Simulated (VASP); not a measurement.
Write the native input for VASP 6.6.1 that does the following.

| Property | Result |
| --- | --- |
| Task | single point |
| Functional | PBE |
| Potentials or basis | VASP PAW PBE potentials, release 64 (Li_sv, Cd) |
| Cutoff | 750 eV |
| k mesh | 8 × 8 × 8 |
| Occupations | gaussian, width 0.1 eV |
| Spin | no spin polarisation |
| Dipole correction | no |
| Further INCAR settings | ALGO = Normal; EDIFF = 1e-06; NBANDS = 48 |

The structure of Li2Cd lies in POSCAR:

```
Li2Cd
1.0
    0.0000000000      5.0380873313      5.0380873313
    5.0380873313      0.0000000000      5.0380873313
    5.0380873313      5.0380873313      0.0000000000
Li Cd
8 4
Direct
    0.8976184476      0.8976184476      0.8976184476
    0.8976184476      0.8976184476      0.3071446571
    0.8976184476      0.3071446571      0.8976184476
    0.3523815524      0.3523815524      0.9428553429
    0.3523815524      0.3523815524      0.3523815524
    0.3071446571      0.8976184476      0.8976184476
    0.3523815524      0.9428553429      0.3523815524
    0.9428553429      0.3523815524      0.3523815524
    0.6250000000      0.6250000000      0.6250000000
    0.6250000000      0.6250000000      0.1250000000
    0.6250000000      0.1250000000      0.6250000000
    0.1250000000      0.6250000000      0.6250000000
```

The input as run:

INCAR

```
SYSTEM = Li2Cd
  PREC = Accurate
  ENCUT = 750
  EDIFF = 1E-6
  ISMEAR = 0
  SIGMA = 0.1
  LREAL = .FALSE.
  LASPH = .TRUE.
  NELM = 120
  ALGO = Normal
  ISIF = 2
  LWAVE = .FALSE.
  LCHARG = .FALSE.
  GGA = PE
  NBANDS = 48
  GGA_COMPAT = .FALSE.
```

KPOINTS

```
regular mesh
0
G
  8 8 8
  0 0 0
```

Potentials or basis: VASP PAW PBE potentials, release 64 (Li_sv, Cd).

Run with:

```sh
$ cat potpaw_PBE.64/Li_sv/POTCAR potpaw_PBE.64/Cd/POTCAR > POTCAR
$ mpirun -np 1 vasp_std > vasp.out
```

It gave:

```
Pressure               : -0.1 GPa
Largest force          : 0.013 eV/Å
Band gap on the k mesh : zero (bands 36 and 37 overlap by 1.45 eV)
```

Run time: 15 min on 1 thread of Oxide Virtual Turin-like Processor (shared host), peak memory 0.81 GiB.
